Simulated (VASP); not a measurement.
Input of a VASP 6.6.1 run:

The input INCAR:

```
ALGO = Fast
DIPOL = 0.5 0.5 0.500
EDIFF = 1E-6
ENCUT = 520
GGA = PS
IDIPOL = 3
ISIF = 2
ISMEAR = 0
LASPH = True
LCHARG = True
LDIPOL = True
LELF = True
LREAL = Auto
LVACPOTAV = True
LVHAR = True
LWAVE = False
NBANDS = 106
NELM = 100
PREC = Accurate
SIGMA = 0.1
```

File KPOINTS:

```
k-points
0
Gamma
  7 6 1
```

File POSCAR:

```
NbAs
1.0
    4.8639137941      0.0000000000      0.0000000000
    0.0000000000      6.2860400835      0.0000000000
    0.0000000000      0.0000000000     25.8474072330
Nb As
10 10
Direct
    0.2363353834      0.5224804811      0.3074699783
    1.0136646166      0.0224804811      0.3074699783
   -0.0005174895      0.7287477766      0.3817822141
    0.2505174895      0.2287477766      0.3817822141
    0.5006104705      0.8797848466      0.4614277196
    0.7493895295      0.3797848466      0.4614277196
   -0.0015962074      0.0280636737      0.5522000973
    0.2515962074      0.5280636737      0.5522000973
    0.4948033339      0.1755572541      0.6367482070
    0.7551966661      0.6755572541      0.6367482070
    0.4983522642      0.8683311978      0.3490923912
    0.7516477358      0.3683311978      0.3490923912
   -0.0041480096      0.0204349479      0.4534466663
    0.2541480096      0.5204349479      0.4534466663
    0.4984348534      0.1662500305      0.5356305308
    0.7515651466      0.6662500305      0.5356305308
   -0.0077467046      0.3133418259      0.6259808581
    0.2577467046      0.8133418259      0.6259808581
    0.3932440044      0.5016132536      0.6962213374
    0.8567559956      1.0016132536      0.6962213374
```

Potentials or basis: VASP PAW PBE potentials, release 64 (Nb_sv, As).

Launch:

```sh
$ cat potpaw_PBE.64/Nb_sv/POTCAR potpaw_PBE.64/As/POTCAR > POTCAR
$ mpirun -np 1 vasp_std > vasp.out
```

(1) Estimate the largest force.

(2) What does it give for the band gap on the k mesh?

Answers

(1) 0.030 eV/Å.

(2) zero (bands 90 and 91 overlap by 0.25 eV).

Caveat: the PAW data sets were made with another functional, which shifts forces and pressure a little.

Cost: the PBEsol single point behind this (20 atoms in its input) needed 2.5 h of wall time on one MPI rank of virtual AMD Turin. The host was shared, so the time is rough.
